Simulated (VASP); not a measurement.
# As in VASP: single point with PBE+D3(BJ)

Aim: the single point of As with PBE+D3(BJ).

Program: VASP 6.6.1. These are calculated values, not measurements. Logs are shortened: lines on timing, memory, paths and dates and some standing lists are left out, and cuts for length are marked.

## Step 1: The cell of the first run

The cell holds a slab with vacuum, 2 atoms: a = 3.618 Å, b = 3.618 Å, c = 22.480 Å, α = 90.00°, β = 90.00°, γ = 120.00°.

## Step 2: Single point, PBE+D3(BJ)

Input file INCAR:

```
ALGO     = Normal         # electronic algorithm
DIPOL    = 0.5 0.5 0.627
EDIFF    = 1E-6           # SCF threshold, eV
ENCUT    = 400            # plane-wave cutoff, eV
GGA      = PE             # functional
GGA_COMPAT= F            
IDIPOL   = 3            
ISIF     = 2              # what is computed and relaxed
ISMEAR   = 0              # smearing method
IVDW     = 12             # dispersion correction
LASPH    = T              # aspherical terms in the spheres
LCHARG   = T              # write CHGCAR
LDIPOL   = T            
LELF     = T              # ELF
LREAL    = F              # projectors in reciprocal space
LVACPOTAV= T            
LVHAR    = T            
LWAVE    = F              # write WAVECAR
NBANDS   = 22             # bands
NELM     = 120            # most SCF steps
NELMDL   = -8           
PREC     = Accurate       # precision mode
SIGMA    = 0.04           # smearing width, eV
```

Input file KPOINTS:

```
k-points
0
Gamma
  12 12 1
```

Input file POSCAR:

```
As
1.0
    3.6178544650      0.0000000000      0.0000000000
   -1.8089272325      3.1331538739      0.0000000000
    0.0000000000      0.0000000000     22.4800000000
As
2
Direct
    0.3333333333      0.6666666667      0.5961422713
    0.0000000000      0.0000000000      0.6575300385
```

Potentials or basis: VASP PAW PBE potentials, release 64 (As_d).

Command:

```
$ cat potpaw_PBE.64/As_d/POTCAR > POTCAR
$ mpirun -np 1 vasp_std > vasp.out
```

OUTCAR:

```text
EDIFF = 1E-6
   ENCUT = 400
   GGA = PE
   ISIF = 2
   ISMEAR = 0
   IVDW = 12
   LASPH = T
   LREAL = F
   NELM = 120
   NELMDL = -8
   PREC = Accurate
 IVDW          = 12

 ion  position               nearest neighbor table
   1  0.333  0.667  0.596-   2 2.50   2 2.50   2 2.50
   2  0.000  0.000  0.658-   1 2.50   1 2.50   1 2.50

  LATTYP: Found a hexagonal cell.
 ALAT       =     3.6178544650
 C/A-ratio  =     6.2136275015

  Lattice vectors:

 A1 = (   3.6178544650,   0.0000000000,   0.0000000000)
 A2 = (  -1.8089272325,   3.1331538739,   0.0000000000)
 A3 = (   0.0000000000,   0.0000000000,  22.4800000000)

Analysis of symmetry for initial positions (statically):
=====================================================================
 Subroutine PRICEL returns:
 Original cell was already a primitive cell.

 Routine SETGRP: Setting up the symmetry group for a
 hexagonal supercell.

 Subroutine GETGRP returns: Found 12 space group operations
 (whereof  6 operations were pure point group operations)
 out of a pool of 24 trial point group operations.

The static configuration has the point symmetry C_3v.
 The point group associated with its full space group is D_3d.

Analysis of symmetry for dynamics (positions and initial velocities):
=====================================================================
 Subroutine PRICEL returns:
 Original cell was already a primitive cell.

 Routine SETGRP: Setting up the symmetry group for a
 hexagonal supercell.

 Subroutine GETGRP returns: Found 12 space group operations
 (whereof  6 operations were pure point group operations)
 out of a pool of 24 trial point group operations.

The dynamic configuration has the point symmetry C_3v.
 The point group associated with its full space group is D_3d.

 Subroutine INISYM returns: Found 12 space group operations
 (whereof  6 operations are pure point group operations),
 and found     1 'primitive' translations

----------------------------------------------------------------------------------------

                                     Primitive cell

  volume of cell :     254.8174

  direct lattice vectors                    reciprocal lattice vectors
     3.617854465  0.000000000  0.000000000     0.276406917  0.159583608  0.000000000
    -1.808927233  3.133153874  0.000000000     0.000000000  0.319167216  0.000000000
     0.000000000  0.000000000 22.480000000     0.000000000  0.000000000  0.044483986

  length of vectors
[... 78 lines left out ...]
   EDIFFG = 0.1E-04   stopping-criterion for IOM
   NSW    =      0    number of steps for IOM
   IBRION =     -1    ionic relax: 0-MD 1-quasi-New 2-CG
   NFREE  =      0    steps in history (QN), initial steepest desc. (CG)
   ISIF   =      2    stress and relaxation
   ISYM   =      2    0-nonsym 1-usesym 2-fastsym
   POTIM  = 0.5000    time-step for ionic-motion
   TEBEG  =    0.0;   TEEND  =   0.0 temperature during run
   PSTRESS=    0.0 pullay stress
   NELECT =      30.0000    total number of electrons
   NUPDOWN=      -1.0000    fix difference up-down
   EMIN   =  10.00;   EMAX   =-10.00  energy-range for DOS
   EFERMI =   0.00;   METHOD = LEGACY
   ISMEAR =     0;   SIGMA  =   0.04  broadening in eV -4-tet -1-fermi 0-gaus
   EFERMI_NEDOS =   21; number of points for ismear=-14 and -15
   IALGO  =     38    algorithm
   IMIX   =      4    mixing-type and parameters
     AMIX     =   0.40;   BMIX     =  1.00
     AMIX_MAG =   1.60;   BMIX_MAG =  1.00
  volume/ion in A,a.u.               =     127.41       859.80
  Fermi-wavevector in a.u.,A,eV,Ry     =   0.802365  1.516251  8.759299  0.643790
  Thomas-Fermi vector in A             =   1.910029
   LORBIT       =      0    0 simple, 1 ext, 2 COOP (PROOUT), +10 PAW based schemes
   GGA     = PE    functional components
   LHFCALC =     F    Hartree Fock is set to
   AEXX    =    0.0000 exact exchange contribution
   IVDW    =    12    specifies the selected vdW correction
   LEPSILON=     F    determine dielectric tensor
   LRPA    =     F    only Hartree local field effects (RPA)
 non-spin polarized calculation
 Gauss-broadening in eV      SIGMA  =   0.04
  energy-cutoff  :      400.00
  volume of cell :      254.82
 maximum number of plane-waves:      4668
 NGX is ok and might be reduce to    24

 dipolmoment           0.000000      0.000000      0.000000 electrons x Angstroem

 number of electron      30.0000068 magnetization

 dipolmoment           0.000000      0.000000     -0.000001 electrons x Angstroem

 Free energy of the ion-electron system (eV)
  ---------------------------------------------------
  ext. energy  EPLUGINS =         0.00000000
  ---------------------------------------------------
  free energy    TOTEN  =        -9.35814780 eV

  energy without entropy =       -9.35814780  energy(sigma->0) =       -9.35814780

 E-fermi :  -3.8666     XC(G=0):  -2.4400

 val. band max:       -4.0808059998   @ k =   0.0000   0.0000   0.0000
 cond. band min:      -2.3791387263   @ k =   0.3333  -0.0000   0.0000
 fundamental gap:      1.7016672736
 Fermi energy:        -3.8666097790

 k-point     1 :       0.0000    0.0000    0.0000
  band No.  band energies     occupation
      1     -39.1352      2.00000
      2     -39.1352      2.00000
      3     -39.0974      2.00000
      4     -39.0974      2.00000
      5     -39.0436      2.00000
      6     -39.0235      2.00000
[... 464 lines left out ...]
     21       4.8570      0.00000
     22       5.6835      0.00000

------------------------ aborting loop because EDIFF is reached ----------------------------------------

 Edisp (eV)   -0.41303

 E8    (eV) :    -0.1875

  FORCE on cell =-STRESS in cart. coord.  units (eV):
  Direction    XX          YY          ZZ          XY          YZ          ZX
  --------------------------------------------------------------------------------------
  -------------------------------------------------------------------------------------
  Total      -0.58883    -0.58883     0.05897     0.00000    -0.00000     0.00000
  in kB      -3.70231    -3.70231     0.37076     0.00000    -0.00000     0.00000
  external pressure =       -2.34 kB  Pullay stress =        0.00 kB

 VOLUME and BASIS-vectors are now :
 -----------------------------------------------------------------------------
  energy-cutoff  :      400.00
  volume of cell :      254.82
      direct lattice vectors                 reciprocal lattice vectors
     3.617854465  0.000000000  0.000000000     0.276406917  0.159583608  0.000000000
    -1.808927233  3.133153874  0.000000000     0.000000000  0.319167216  0.000000000
     0.000000000  0.000000000 22.480000000     0.000000000  0.000000000  0.044483986

 POSITION                                       TOTAL-FORCE (eV/Angst)
 -----------------------------------------------------------------------------------
     -0.00000      2.08877     13.40128        -0.000000      0.000000     -0.089440
      0.00000      0.00000     14.78128         0.000000     -0.000000      0.089440
 -----------------------------------------------------------------------------------
    total drift:                                0.000000     -0.000000     -0.000061

  FREE ENERGIE OF THE ION-ELECTRON SYSTEM (eV)
  ---------------------------------------------------
  free  energy   TOTEN  =        -9.7711777414 eV

  energy  without entropy=       -9.7711777414  energy(sigma->0) =       -9.77117774

 vacuum level on the upper side and lower side of the slab         1.383         1.383
```

Wall time 84 s (1 thread of Intel Xeon Platinum 8488C (Sapphire Rapids), shared host); peak memory 0.3 GiB.

What came out:

```
Free energy                : -9.7712 eV
Largest force              : 0.089 eV/Å
Band gap on the k mesh     : 1.70 eV (least direct gap 1.93 eV)
Dispersion energy per atom : -0.207 eV
```

Forces on the atoms (eV/Å):
```
As   0.000  0.000 -0.089
As   0.000  0.000  0.089
```
